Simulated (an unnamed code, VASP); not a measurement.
**One calculation of Sb2As, two programs**

File INCAR:

```
PREC = Accurate
ENCUT = 600
EDIFF = 1E-7
ISMEAR = 0
SIGMA = 0.1
LREAL = False
LASPH = True
NELM = 60
ALGO = Normal
ISIF = 3
LWAVE = False
LCHARG = False
GGA = PE
IBRION = 2
NSW = 90
EDIFFG = -0.04
```

The input KPOINTS:

```
Automatic mesh
0
Gamma
  4 4 4
```

POSCAR

```
Sb2As
1.0
    5.3164629957      0.0000000000      0.0000000000
    0.0000000000      6.4887020579      0.0000000000
    0.0000000000      0.0000000000      4.0506840410
Sb As
4 2
Direct
    0.2004000000      0.3787000000      0.0000000000
    0.7996000000      0.6213000000      0.0000000000
    0.7004000000      0.1213000000      0.5000000000
    0.2996000000      0.8787000000      0.5000000000
    0.0000000000      0.0000000000      0.0000000000
    0.5000000000      0.5000000000      0.5000000000
```

Input for the unnamed code:

```yaml
crystal:
  lattice:
    - [5.3164629957, 0.0, 0.0]
    - [0.0, 6.4887020579, 0.0]
    - [0.0, 0.0, 4.050684041]
  atoms:
    - { symbol: Sb, position: [0.2004, 0.3787, 0.0] }
    - { symbol: Sb, position: [0.7996, 0.6213, 0.0] }
    - { symbol: Sb, position: [0.7004, 0.1213, 0.5] }
    - { symbol: Sb, position: [0.2996, 0.8787, 0.5] }
    - { symbol: As, position: [0.0, 0.0, 0.0] }
    - { symbol: As, position: [0.5, 0.5, 0.5] }
basis:
  ecutwfc: 420
kpoints:
  mp_grid: { grid: [4, 4, 4] }
hamiltonian:
  xc: pbe
scf:
  occupations: { method: gaussian, width: 0.1 }
  lower_state_search: "off"
output:
  forces: true
  stress: true
  eigenvalues: true
relax:
  adjacent_minimum: "off"
  f_tol: 0.04
  max_steps: 70
  cell: { stress_tol: 0.4 }
```

Alike in both runs: task relaxation of cell and atoms; functional PBE; k mesh 4 × 4 × 4; occupations gaussian, width 0.1 eV; no spin polarisation.

|  | VASP | unnamed code |
| --- | --- | --- |
| version | VASP 6.6.1 | unnamed code |
| potentials or method | VASP PAW PBE potentials, release 64 (Sb, As), cutoff 600 eV | scalar-relativistic, plane waves, PAW |
| valence electrons in the cell | 30 | 90 |

```csv
,VASP,unnamed code,unnamed code less VASP
"gap on the k mesh at the Fermi level, each at its own relaxed structure (eV)",none,none,-
relaxed volume (Å³/atom),28.10,28.24,+0.139
relaxed length of the cell vector where the two differ most in proportion (Å),5.827,5.909,+0.0825
```

A gap of «none» marks a metal or a gap that the smearing closes. VASP's potentials hold 30 valence electrons a cell and the unnamed code's 90, so a difference there can come from the potentials and not from the codes.

The k mesh is coarse, so the values compare programs but aren't converged. Spin-orbit coupling is off throughout. Noted on VASP's run: the volume moved by over 15 %.

Time and hardware:

- unnamed code: 89 s of wall time on 1 thread of an Intel Xeon 6975P-C (Granite Rapids), started by `dft run input.yaml --threads 1 --pin off --max-ram 2560MiB --backend cpu --events-out ev --progress --plain --runs-dir out`.

Each run was timed once on a shared host, so it is rough. The unnamed code's time covers its whole relaxation, of 12 steps. The unnamed code was a development build. These times show the scale of the cost.
